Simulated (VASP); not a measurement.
# Ca9Mg2Si5 (P1) in VASP: relaxation of cell and atoms with PBE

Aim: the relaxation of cell and atoms of Ca9Mg2Si5 with PBE.

Program: VASP 6.6.1. These are calculated values, not measurements. Logs are shortened: lines on timing, memory, paths and dates and some standing lists are left out, and cuts for length are marked.

### Step 1. The cell of the first run

The typed cell holds 16 atoms: a = 7.953 Å, b = 7.953 Å, c = 7.953 Å, α = 90.00°, β = 90.00°, γ = 90.00°.

### Step 2. Relaxation of cell and atoms, PBE

The input, INCAR:

```
  PREC = Accurate
  ENCUT = 600
  EDIFF = 1E-6
  ISMEAR = 0
  SIGMA = 0.1
  LREAL = Auto
  LASPH = True
  NELM = 100
  ALGO = Normal
  ISIF = 3
  LWAVE = False
  LCHARG = False
  GGA = PE
  IBRION = 2
  NSW = 70
  EDIFFG = -0.04
  ISYM = 0
```

The input, KPOINTS:

```
Automatic mesh
0
Gamma
  2 2 2
  0.5 0.5 0.5
```

The input, POSCAR:

```
Ca9Mg2Si5
1.0
    7.9533746400      0.0000000000      0.0000000000
    0.0000000000      7.9533746400      0.0000000000
    0.0000000000      0.0000000000      7.9533746400
Mg Si Ca
2 5 9
Direct
    0.0021789650      0.0008840571      0.0016362747
    0.7550370312      0.7532877827      0.2518245959
    0.4976071680      0.0020787799      0.9997006056
    0.2568363042      0.2479358473      0.2510912782
    0.4983892299      0.0045745889      0.4995738154
    0.0000438930      0.4922601157      0.5020504519
    0.2530954720      0.7549901211      0.2488418566
    0.0001980227      0.4951458823      0.9988185840
    0.0003010678      0.0007355628      0.5110423646
    0.4997096621      0.5014722364      0.9982582937
    0.7475601685      0.2526503033      0.2501722497
    0.2511891266      0.2490292555      0.7515976107
    0.4907049112      0.5007090790      0.5044295394
    0.7492227133      0.2529557128      0.7535223728
    0.2503299856      0.7489748714      0.7475354867
    0.7510814121      0.7507511721      0.7536338309
```

Potentials or basis: VASP PAW PBE potentials, release 64 (Mg, Si, Ca_sv).

Command:

```console
$ cat potpaw_PBE.64/Mg/POTCAR potpaw_PBE.64/Si/POTCAR potpaw_PBE.64/Ca_sv/POTCAR > POTCAR
$ mpirun -np 1 vasp_std > vasp.out
```

OUTCAR:

```text
PREC = Accurate
   ENCUT = 600
   EDIFF = 1E-6
   ISMEAR = 0
   LREAL = Auto
   LASPH = True
   NELM = 100
   ISIF = 3
   GGA = PE
   IBRION = 2
   NSW = 70
   EDIFFG = -0.04
   ISYM = 0

 ion  position               nearest neighbor table
   1  0.002  0.001  0.002-   2 3.42
   2  0.755  0.753  0.252-   1 3.42
   3  0.498  0.002  1.000-
   4  0.257  0.248  0.251-
   5  0.498  0.005  0.500-
   6  0.000  0.492  0.502-
   7  0.253  0.755  0.249-
   8  0.000  0.495  0.999-
   9  0.000  0.001  0.511-
  10  0.500  0.501  0.998-
  11  0.748  0.253  0.250-
  12  0.251  0.249  0.752-
  13  0.491  0.501  0.504-
  14  0.749  0.253  0.754-
  15  0.250  0.749  0.748-
  16  0.751  0.751  0.754-

IMPORTANT INFORMATION: All symmetrisations will be switched off!
NOSYMM: (Re-)initialisation of all symmetry stuff for point group C_1.

----------------------------------------------------------------------------------------

                                     Primitive cell

  volume of cell :     503.1000

  direct lattice vectors                    reciprocal lattice vectors
     7.953374640  0.000000000  0.000000000     0.125732792  0.000000000  0.000000000
     0.000000000  7.953374640  0.000000000     0.000000000  0.125732792  0.000000000
     0.000000000  0.000000000  7.953374640     0.000000000  0.000000000  0.125732792

  length of vectors
     7.953374640  7.953374640  7.953374640     0.125732792  0.125732792  0.125732792

  position of ions in fractional coordinates (direct lattice)
     0.002178965  0.000884057  0.001636275
     0.755037031  0.753287783  0.251824596
     0.497607168  0.002078780  0.999700606
     0.256836304  0.247935847  0.251091278
     0.498389230  0.004574589  0.499573815
     0.000043893  0.492260116  0.502050452
[... 8 lines left out ...]
     0.250329986  0.748974871  0.747535487
     0.751081412  0.750751172  0.753633831

  ion indices of the primitive-cell ions
   primitive index   ion index
                 1           1
                 2           2
                 3           3
                 4           4
                 5           5
                 6           6
[... 8 lines left out ...]
                15          15
                16          16

----------------------------------------------------------------------------------------

 KPOINTS: Automatic mesh

Automatic generation of k-mesh.
[... 55 lines left out ...]
   PSTRESS=    0.0 pullay stress
   NELECT =     114.0000    total number of electrons
   NUPDOWN=      -1.0000    fix difference up-down
   EMIN   =  10.00;   EMAX   =-10.00  energy-range for DOS
   EFERMI =   0.00;   METHOD = LEGACY
   ISMEAR =     0;   SIGMA  =   0.10  broadening in eV -4-tet -1-fermi 0-gaus
   EFERMI_NEDOS =   21; number of points for ismear=-14 and -15
   IALGO  =     38    algorithm
   IMIX   =      4    mixing-type and parameters
     AMIX     =   0.40;   BMIX     =  1.00
     AMIX_MAG =   1.60;   BMIX_MAG =  1.00
  volume/ion in A,a.u.               =      31.44       212.19
  Fermi-wavevector in a.u.,A,eV,Ry     =   0.998064  1.886067 13.553192  0.996132
  Thomas-Fermi vector in A             =   2.130262
   LORBIT       =      0    0 simple, 1 ext, 2 COOP (PROOUT), +10 PAW based schemes
   GGA     = PE    functional components
   LHFCALC =     F    Hartree Fock is set to
   AEXX    =    0.0000 exact exchange contribution
   IVDW    =     0    specifies the selected vdW correction
   LEPSILON=     F    determine dielectric tensor
   LRPA    =     F    only Hartree local field effects (RPA)
 conjugate gradient relaxation of ions
 non-spin polarized calculation
 Gauss-broadening in eV      SIGMA  =   0.10
  energy-cutoff  :      600.00
  volume of cell :      503.10
 maximum number of plane-waves:     16788
   NGX = 31   NGY = 31   NGZ = 31

--------------------------------------- Ionic step        1  -------------------------------------------

 number of electron     113.9999997 magnetization

 Free energy of the ion-electron system (eV)
  ---------------------------------------------------
  ext. energy  EPLUGINS =         0.00000000
  ---------------------------------------------------
  free energy    TOTEN  =       -43.18125259 eV

  energy without entropy =      -43.11231381  energy(sigma->0) =      -43.14678320

------------------------ aborting loop because EDIFF is reached ----------------------------------------

  FORCE on cell =-STRESS in cart. coord.  units (eV):
  Direction    XX          YY          ZZ          XY          YZ          ZX
  --------------------------------------------------------------------------------------
  -------------------------------------------------------------------------------------
  Total      -10.9505175    -10.7257977     -9.6920016     -1.2697411     -0.6573199     -0.0562331
  in kB      -34.8731282    -34.1574832    -30.8652458     -4.0436304     -2.0933075     -0.1790804
  external PRESSURE =     -33.2986190 kB  Pullay stress =       0.0000000 kB
[... 131 lines left out ...]
  FREE ENERGIE OF THE ION-ELECTRON SYSTEM (eV)
  ---------------------------------------------------
  free  energy   TOTEN  =       -45.0562850238 eV

  energy  without entropy=      -45.0013926197  energy(sigma->0) =      -45.02883882

 E-fermi :   4.0230     XC(G=0):  -9.1061

 val. band max:        4.0058869844   @ k =   0.2500   0.2500   0.2500
 cond. band min:       4.0359063763   @ k =   0.2500   0.2500   0.2500
 fundamental gap:      0.0300193919
 Fermi energy:         4.0230220891

 k-point     1 :       0.2500    0.2500    0.2500
  band No.  band energies     occupation
      1     -37.3578      2.00000
      2     -37.2511      2.00000
      3     -37.1985      2.00000
      4     -37.1809      2.00000
      5     -37.0872      2.00000
      6     -37.0698      2.00000
[... 273 lines left out ...]
     67       5.4294      0.00000
     68       5.5220      0.00000

[... ionic steps 4 to 34 ...]

--------------------------------------- Ionic step       35  -------------------------------------------

 number of electron     114.0000000 magnetization

------------------------ aborting loop because EDIFF is reached ----------------------------------------
[... 95 lines left out ...]
--------------------------------------- Ionic step       37  -------------------------------------------

 number of electron     114.0000000 magnetization

 Free energy of the ion-electron system (eV)
  ---------------------------------------------------
  ext. energy  EPLUGINS =         0.00000000
  ---------------------------------------------------
  free energy    TOTEN  =       -50.78293273 eV

  energy without entropy =      -50.72815029  energy(sigma->0) =      -50.75554151

 E-fermi :   3.6243     XC(G=0):  -8.7720

 val. band max:        3.5879781856   @ k =  -0.2500  -0.2500   0.2500
 cond. band min:       3.6785469694   @ k =  -0.2500  -0.2500   0.2500
 fundamental gap:      0.0905687838
 Fermi energy:         3.6243145240

 k-point     1 :       0.2500    0.2500    0.2500
  band No.  band energies     occupation
      1     -37.9108      2.00000
      2     -37.9033      2.00000
      3     -37.8682      2.00000
      4     -37.8172      2.00000
      5     -37.7943      2.00000
      6     -37.6754      2.00000
[... 316 lines left out ...]
  FREE ENERGIE OF THE ION-ELECTRON SYSTEM (eV)
  ---------------------------------------------------
  free  energy   TOTEN  =       -50.7829327295 eV

  energy  without entropy=      -50.7281502886  energy(sigma->0) =      -50.75554151

 reached required accuracy - stopping structural energy minimisation
```

OSZICAR:

```text
N       E                     dE             d eps       ncg     rms          rms(c)
DAV:   1     0.112664567395E+04    0.11266E+04   -0.56076E+04   552   0.166E+03
DAV:   2     0.499495869494E+02   -0.10767E+04   -0.10595E+04   552   0.463E+02
DAV:   3    -0.325063780937E+02   -0.82456E+02   -0.79440E+02   840   0.935E+01
[... 424 lines left out ...]
DAV:   5    -0.507828616707E+02   -0.41165E-04   -0.12796E-04   760   0.466E-02    0.424E-02
DAV:   6    -0.507829297177E+02   -0.68047E-04   -0.10370E-04   680   0.436E-02    0.838E-03
DAV:   7    -0.507829302343E+02   -0.51660E-06   -0.14489E-05   760   0.135E-02    0.310E-03
DAV:   8    -0.507829321683E+02   -0.19340E-05   -0.34558E-06   568   0.500E-03    0.145E-03
DAV:   9    -0.507829327295E+02   -0.56127E-06   -0.26328E-07   336   0.249E-03
  37 F= -.50782933E+02 E0= -.50755542E+02  d E =-.296028E-02
```

Run time: 72 min. Hardware: 1 thread of Intel Xeon 6975P-C (Granite Rapids), shared host; peak memory 0.7 GiB.

What came out:

| Item | Value |
| --- | --- |
| Free energy | -50.7829 eV |
| Relaxed volume | 27.48 Å³/atom |
| Relaxed cell | a = 7.411 Å, b = 6.898 Å, c = 8.624 Å, α = 91.96°, β = 91.29°, γ = 93.41° |
| Space group after relaxing (to 0.1 Å) | P1 (No. 1) |
| Energy gained by relaxing | 475.1 meV/atom |
| Ionic steps | 37 |
| Pressure after relaxing | 0.0 GPa |
| Largest force after relaxing | 0.035 eV/Å |
| Band gap on the k mesh | 0.09 eV |

Forces in eV/Å, atoms in the order of the input:
```
Mg   0.032  0.008  0.011
Mg   0.010  0.002 -0.002
Si  -0.011  0.014  0.011
Si  -0.021  0.014 -0.004
Si   0.022 -0.001 -0.015
Si  -0.025  0.004 -0.017
Si   0.012  0.004  0.012
Ca  -0.017 -0.013  0.000
Ca   0.026 -0.002 -0.007
Ca   0.017  0.006 -0.014
Ca   0.008 -0.026 -0.009
Ca  -0.031 -0.004  0.010
Ca  -0.013 -0.012 -0.005
Ca  -0.010 -0.024 -0.005
Ca  -0.010  0.027  0.019
Ca   0.013  0.004  0.013
```

The path:
```csv
step,energy change (eV),largest force (eV/Å),pressure (GPa),volume (Å³)
1,0.0000,1.4832,-3.33,503.10
2,-1.2640,1.4811,-1.66,456.99
3,-1.8750,1.4488,1.90,404.09
4,-2.5426,1.1211,1.88,405.20
5,-3.0561,1.1365,2.43,407.09
6,-3.7200,1.2116,-0.55,444.77
7,-3.7848,1.2779,-1.53,461.76
8,-4.5212,1.5397,-1.39,459.97
9,-4.1083,4.5491,1.93,450.66
10,-4.9928,1.4437,-1.02,457.76
11,-5.0944,2.0528,-0.22,455.06
12,-5.1182,1.5913,-0.56,456.09
13,-5.7397,1.7817,0.69,442.32
14,-5.7506,2.0575,0.95,440.38
15,-6.2737,0.7095,-0.35,451.04
16,-6.2749,0.7167,-0.39,451.65
17,-6.5268,0.4700,0.01,445.11
18,-6.6335,0.4955,0.67,437.11
19,-6.8036,0.4850,-0.33,448.43
20,-6.8249,0.5380,-0.75,454.07
21,-6.9787,0.3669,-0.17,447.60
22,-7.0264,0.4938,0.48,441.57
23,-7.1846,0.4081,0.07,445.75
24,-7.2374,0.4226,-0.26,449.55
25,-7.3767,0.3083,-0.05,444.73
26,-7.4443,0.4083,0.37,438.12
27,-7.5166,0.2496,-0.46,445.85
28,-7.5167,0.2510,-0.49,446.12
29,-7.5582,0.2010,0.43,434.87
30,-7.5606,0.1568,0.25,436.95
31,-7.5858,0.1150,-0.04,440.01
32,-7.5861,0.1262,-0.08,440.38
33,-7.5944,0.0760,0.10,438.69
34,-7.5948,0.0679,0.15,438.24
35,-7.5984,0.0468,-0.15,441.67
36,-7.5987,0.0450,-0.09,440.94
37,-7.6017,0.0346,0.01,439.65
```

Final structure:
```
Mg Si Ca
1.0
     7.40727   -0.20765   -0.08341
    -0.21924    6.89341   -0.12620
    -0.10154   -0.14110    8.62184
Mg Si Ca
2 5 9
Cartesian
  6.6353 6.5813 0.0679
  5.3388 4.9177 2.7029
  3.7510 -0.1725 8.4524
  2.0800 1.2012 1.0705
  3.2943 6.3796 4.2049
  7.0836 2.9613 4.2825
  2.6607 5.8510 1.8006
  0.2913 3.6003 1.1814
  0.7009 0.1941 3.5627
  3.8425 3.5884 0.1610
  4.9938 1.2675 2.4831
  1.5453 1.5547 6.7190
  2.5854 3.3997 3.6904
  5.2693 1.3241 6.1311
  1.4656 5.0787 6.4312
  5.2771 4.8253 5.9377
```

Levels at points of the mesh, in eV from the valence-band top:
```csv
k point,band 55,band 56,band 57,band 58,band 59,band 60
"(0.25, 0.25, 0.25)",-0.56,-0.29,-0.10,0.16,0.35,0.43
```

Caveat: a shifted mesh leaves out Γ, where band edges can lie.
